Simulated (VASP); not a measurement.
# Ge (Cmcm) in VASP: single point with PBEsol

Aim: the single point of Ge with PBEsol.

Everything below comes from runs of VASP 6.6.1. Logs are shortened: lines on timing, memory, paths and dates and some standing lists are left out, and cuts for length are marked.

## 1. The cell of the first run

The structure is orthorhombic, space group Cmcm (No. 63). The conventional cell has a = 2.976 Å, b = 5.189 Å, c = 4.728 Å, α = 90.00°, β = 90.00°, γ = 90.00°. Ge (site symmetry m2m) has 12 Ge at 2.92 to 2.99 Å within 3.9 Å.

This isn't the form of Ge at room conditions, which is diamond.

## 2. Single point, PBEsol

Contents of POSCAR:

```
Ge
1.0
    1.4880529300     -2.5946896100      0.0000000000
    1.4880529300      2.5946896100      0.0000000000
    0.0000000000      0.0000000000      4.7275957900
Ge
2
Direct
    0.6665533705      0.3334466295      0.2500000005
    0.3334466295      0.6665533705      0.7499999995
```

Contents of INCAR.step1:

```
PREC = Accurate ; ENCUT = 520
EDIFF = 1E-7 ; ISMEAR = -1
SIGMA = 0.15 ; LREAL = F
LASPH = T ; NELM = 80
ALGO = Normal ; ISIF = 2
LWAVE = F ; LCHARG = T
GGA = PS ; NBANDS = 21
```

Contents of KPOINTS.step1:

```
Automatic mesh
0
Gamma
  12 12 7
```

Contents of INCAR.step2:

```
PREC = Accurate ; ENCUT = 520
EDIFF = 1E-7 ; ISMEAR = -5
SIGMA = 0.15 ; LREAL = F
LASPH = T ; NELM = 80
ALGO = Normal ; ISIF = 2
LWAVE = F ; LCHARG = F
GGA = PS ; LORBIT = 10
NBANDS = 21 ; NEDOS = 2001
ICHARG = 11
```

Contents of KPOINTS.step2:

```
Automatic mesh
0
Gamma
  18 18 11
```

Potentials or basis: VASP PAW PBE potentials, release 64 (Ge_d).

Launch:

```sh
cat potpaw_PBE.64/Ge_d/POTCAR > POTCAR
cp INCAR.step1 INCAR
cp KPOINTS.step1 KPOINTS
mpirun -np 1 vasp_std > vasp.out
cp INCAR.step2 INCAR
cp KPOINTS.step2 KPOINTS
mpirun -np 1 vasp_std > vasp.out
```

OUTCAR:

```text
PREC = Accurate
   ENCUT = 520
   EDIFF = 1E-7
   ISMEAR = -5
   LREAL = F
   LASPH = T
   NELM = 80
   ISIF = 2
   GGA = PS
   LORBIT = 10
   ICHARG = 11

 ion  position               nearest neighbor table
   1  0.667  0.333  0.250-
   2  0.333  0.667  0.750-

  LATTYP: Found a base centered orthorhombic cell.
 ALAT       =     2.9761058600
 B/A-ratio  =     1.7436809926
 C/A-ratio  =     1.5885173486

  Lattice vectors:

 A1 = (   1.4880529300,  -2.5946896100,   0.0000000000)
 A2 = (   1.4880529300,   2.5946896100,   0.0000000000)
 A3 = (   0.0000000000,   0.0000000000,   4.7275957900)

Analysis of symmetry for initial positions (statically):
=====================================================================
 Subroutine PRICEL returns:
 Original cell was already a primitive cell.

 Routine SETGRP: Setting up the symmetry group for a
 base centered orthorhombic supercell.

 Subroutine GETGRP returns: Found  8 space group operations
 (whereof  4 operations were pure point group operations)
 out of a pool of  8 trial point group operations.

The static configuration has the point symmetry C_2h.
 The point group associated with its full space group is D_2h.

Analysis of symmetry for dynamics (positions and initial velocities):
=====================================================================
 Subroutine PRICEL returns:
 Original cell was already a primitive cell.

 Routine SETGRP: Setting up the symmetry group for a
 base centered orthorhombic supercell.

 Subroutine GETGRP returns: Found  8 space group operations
 (whereof  4 operations were pure point group operations)
 out of a pool of  8 trial point group operations.

The dynamic configuration has the point symmetry C_2h.
 The point group associated with its full space group is D_2h.

 Subroutine INISYM returns: Found  8 space group operations
 (whereof  4 operations are pure point group operations),
 and found     1 'primitive' translations

----------------------------------------------------------------------------------------

                                     Primitive cell

  volume of cell :      36.5068

  direct lattice vectors                    reciprocal lattice vectors
     1.488052930 -2.594689610  0.000000000     0.336009553 -0.192701277  0.000000000
[... 83 lines left out ...]
   LNONCOLLINEAR =      F non collinear calculations
   LSORBIT =      F    spin-orbit coupling
   LASPH  =      T    aspherical Exc in radial PAW
   ENCUT  =  520.0 eV  38.22 Ry    6.18 a.u.   5.56  5.56  8.79*2*pi/ulx,y,z
   NELM   =     80;   NELMIN=  2; NELMDL=  0     # of ELM steps
   EDIFF  = 0.1E-06   stopping-criterion for ELM
   LREAL  =      F    real-space projection
   EDIFFG = 0.1E-05   stopping-criterion for IOM
   NSW    =      0    number of steps for IOM
   IBRION =     -1    ionic relax: 0-MD 1-quasi-New 2-CG
   NFREE  =      0    steps in history (QN), initial steepest desc. (CG)
   ISIF   =      2    stress and relaxation
   ISYM   =      2    0-nonsym 1-usesym 2-fastsym
   POTIM  = 0.5000    time-step for ionic-motion
   TEBEG  =    0.0;   TEEND  =   0.0 temperature during run
   PSTRESS=    0.0 pullay stress
   NELECT =      28.0000    total number of electrons
   NUPDOWN=      -1.0000    fix difference up-down
   EMIN   =  10.00;   EMAX   =-10.00  energy-range for DOS
   EFERMI =   0.00;   METHOD = LEGACY
   ISMEAR =    -5;   SIGMA  =   0.15  broadening in eV -4-tet -1-fermi 0-gaus
   EFERMI_NEDOS =   21; number of points for ismear=-14 and -15
   IALGO  =     38    algorithm
   IMIX   =      4    mixing-type and parameters
     AMIX     =   0.40;   BMIX     =  1.00
     AMIX_MAG =   1.60;   BMIX_MAG =  1.00
  volume/ion in A,a.u.               =      18.25       123.18
  Fermi-wavevector in a.u.,A,eV,Ry     =   1.498544  2.831837 30.553702  2.245634
  Thomas-Fermi vector in A             =   2.610289
   LORBIT       =     10    0 simple, 1 ext, 2 COOP (PROOUT), +10 PAW based schemes
   GGA     = PS    functional components
   LHFCALC =     F    Hartree Fock is set to
   AEXX    =    0.0000 exact exchange contribution
   IVDW    =     0    specifies the selected vdW correction
   LEPSILON=     F    determine dielectric tensor
   LRPA    =     F    only Hartree local field effects (RPA)
 non-spin polarized calculation
 Fermi weights with tetrahedron method with Bloechl corrections
  energy-cutoff  :      520.00
  volume of cell :       36.51
 maximum number of plane-waves:      1014

 number of electron      28.0000012 magnetization

 Free energy of the ion-electron system (eV)
  ---------------------------------------------------
  ext. energy  EPLUGINS =         0.00000000
  ---------------------------------------------------
  free energy    TOTEN  =        -9.31597857 eV

  energy without entropy =       -9.31597857  energy(sigma->0) =       -9.31597857

 E-fermi :   7.0222     XC(G=0): -11.6054

 val. band max:        7.1760490575   @ k =   0.3333   0.2778   0.0000
 cond. band min:       6.7593625863   @ k =  -0.3889   0.3889   0.1818
 fundamental gap:     -0.4166864712
 Fermi energy:         7.0222396611

 k-point     1 :       0.0000    0.0000    0.0000
  band No.  band energies     occupation
      1     -17.6550      2.00000
      2     -17.6441      2.00000
      3     -17.6422      2.00000
      4     -17.6404      2.00000
      5     -17.6348      2.00000
      6     -17.6315      2.00000
[... 565 lines left out ...]
     20      19.4161      0.00000
     21      20.5012      0.00000

 [... further k-points ...]
[... 5 lines left out ...]
  --------------------------------------------------------------------------------------
  -------------------------------------------------------------------------------------
  Total        0.1265037      0.0966231      0.4682946      0.0000000      0.0000000      0.0000000
  in kB        5.5518734      4.2405029     20.5520715      0.0000000      0.0000000      0.0000000
  external PRESSURE =      10.1148159 kB  Pullay stress =       0.0000000 kB

 VOLUME and BASIS-vectors are now :
 -----------------------------------------------------------------------------
  energy-cutoff  :      520.00
  volume of cell :       36.51
      direct lattice vectors                 reciprocal lattice vectors
     1.488052930 -2.594689610  0.000000000     0.336009553 -0.192701277  0.000000000
     1.488052930  2.594689610  0.000000000     0.336009553  0.192701277  0.000000000
     0.000000000  0.000000000  4.727595790     0.000000000  0.000000000  0.211524006

 POSITION                                       TOTAL-FORCE (eV/Angst)
 -----------------------------------------------------------------------------------
      1.48805     -0.86431      1.18190         0.000000      0.003360     -0.000000
      1.48805      0.86431      3.54570         0.000000     -0.003360      0.000000
 -----------------------------------------------------------------------------------
    total drift:                               -0.000001     -0.000000      0.000000

  FREE ENERGIE OF THE ION-ELECTRON SYSTEM (eV)
  ---------------------------------------------------
  free  energy   TOTEN  =        -9.3159785702 eV

  energy  without entropy=       -9.3159785702  energy(sigma->0) =       -9.31597857

 total charge

# of ion       s       p       d       tot
------------------------------------------
    1        1.267   0.909  10.028  12.204
    2        1.267   0.909  10.028  12.204
--------------------------------------------------
tot          2.535   1.818  20.056  24.408
```

Run time: 9.1 min. Hardware: 1 thread of Oxide Virtual Turin-like, shared host; peak memory 0.38 GiB.

Results:

```yaml
Valence_electrons_inside_the_program's_atomic_spheres: Ge 12.20
```

Levels at points of the mesh, in eV from the Fermi level:
| k point | band 11 | band 12 | band 13 | band 14 | band 15 | band 16 | band 17 | band 18 |
| --- | --- | --- | --- | --- | --- | --- | --- | --- |
| (0.00, 0.00, 0.00) | -13.48 | -7.58 | -5.64 | 6.50 | 6.61 | 8.58 | 8.70 | 10.00 |
| (0.50, 0.00, 0.00) | -8.54 | -7.21 | -2.37 | -1.37 | -0.99 | 1.33 | 2.33 | 6.33 |
| (0.50, 0.50, 0.00) | -8.61 | -7.26 | -2.41 | -1.39 | -1.06 | 1.29 | 2.48 | 6.47 |

Caveat: the PAW data sets were made with another functional, which shifts forces and pressure a little.
